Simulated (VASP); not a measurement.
Runs of VASP 6.6.1 on K. The structure is that of space group Im-3m (No. 229), or close to it. The cells are those of the table. 

```csv
task,cell,cutoff (eV),gap on the mesh (eV),pressure (GPa),relaxed volume (Å³/atom)
relaxation of cell and atoms,"relaxed from a = 4.373 Å, angles 109.5°, 1 atom",600,none,0.0,64.13
single point,"a = 4.500 Å, angles 109.5°, 1 atom",520,none,-0.3,-
single point,"a = 4.416 Å, angles 109.5°, 1 atom",520,none,-0.2,-
relaxation of cell and atoms,"relaxed from a = 4.535 Å, angles 109.5°, 1 atom",600,none,0.0,(a)
single point,"a = 4.459 Å, angles 109.5°, 1 atom",520,none,-0.3,-
```

Alike in all rows: level LDA; potentials or basis VASP PAW LDA potentials, release 64 (K_sv); no spin polarisation; k mesh 12 × 12 × 12; smearing gaussian 0.1 eV.

Problem. Fill in the values left out.

Solution. (a) 64.17.

A gap of «none» marks levels without a gap at the run's occupations.

Wall times: LDA single point (3 runs), 23 to 34 s each; LDA cell relaxation (2 runs), 39 s to 2.7 min each. They ran on one MPI rank of Intel Xeon 8481C. Launch command: `mpirun -np 1 vasp_std > vasp.out`. Each time covers all that its run computed. The hosts were shared with other jobs.
